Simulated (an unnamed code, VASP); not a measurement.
**Mo: VASP beside the unnamed code**

```
Mo
1.0
     2.74059    0.00000    0.00000
    -1.37030    2.37342    0.00000
     0.00000    0.00000   10.00447
Mo
4
Direct
  0.33333 0.66667 0.37903
  0.66667 0.33333 0.87903
  0.66667 0.33333 0.62097
  0.33333 0.66667 0.12097
```

Alike in both runs: functional r2SCAN; k mesh 21 × 21 × 6; occupations gaussian, width 0.1 eV; no spin polarisation.

The unnamed code relaxed the structure, and its values are those at the end. VASP's run is a single point on that final structure, the one shown.

```csv
,VASP,unnamed code
version,VASP 6.6.1,unnamed code
potentials or method,"VASP PAW PBE potentials, release 64 (Mo_sv)","scalar-relativistic, plane waves, PAW"
plane-wave cutoff (eV),550,500
valence electrons in the cell,56,56
```

The unnamed code gave:

```
gap on the k mesh at the Fermi level (eV) : none
pressure (GPa)                            : 0.0
rms of the force components (eV/Å)        : 0.000
```

**Question.** Which values does VASP return?

**Answer.** gap on the k mesh at the Fermi level (eV): none; pressure (GPa): 1.0; rms of the force components (eV/Å): 0.009.

VASP's potentials were made for PBE, not for r2SCAN. A gap of «none» marks a metal or a gap that the smearing closes. With one functional, cell and mesh, what is left measures potentials, basis and numerics.
